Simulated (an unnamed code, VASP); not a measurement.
Ni in VASP and in the unnamed code

```
CELL_PARAMETERS angstrom
3.77184 0.00000 0.00000
-1.88592 3.26651 0.00000
0.00000 0.00000 2.29508
ATOMIC_POSITIONS crystal
Ni 0.00000 0.00000 0.00000
Ni 0.33333 0.66667 0.50000
Ni 0.66667 0.33333 0.50000
```

Alike in both runs: task single point; functional r2SCAN; k mesh 10 × 10 × 15; occupations fermi-dirac, width 0.05 eV; collinear spin.

|  | VASP | unnamed code |
| --- | --- | --- |
| version | VASP 6.6.1 | unnamed code |
| potentials or method | VASP PAW PBE potentials, release 64 (Ni) | plane waves (500 eV) with PAW, scalar-relativistic |
| plane-wave cutoff (eV) | 520 | 500 |
| valence electrons in the cell | 30 | 54 |

```tsv
	VASP	unnamed code	unnamed code less VASP
net moment per atom (μB)	0.65	0.66	+0.012
size of the moment on the site where the two differ most (μB)	0.67	0.74	+0.069
```

VASP's potentials were made for PBE, not for r2SCAN. Site moments also hang on the region over which each program counts them. VASP's potentials hold 30 valence electrons a cell and the unnamed code's 54, so a difference there can come from the potentials and not from the codes. The unnamed code's warnings: stability check not made.

How long it took:

- unnamed code: 84 s of wall time on 1 thread of an Intel Xeon Platinum 8259CL (Skylake/Cascade Lake), started by `dft run input.yaml --threads 1 --pin off --max-ram 3584MiB --backend cpu --events-out ev --progress --plain --runs-dir out`.

Each time is that of a single run on a host shared with other jobs, which can slow it. A run may also have computed things that aren't shown. The unnamed code was a development build. These times show the scale of the cost.
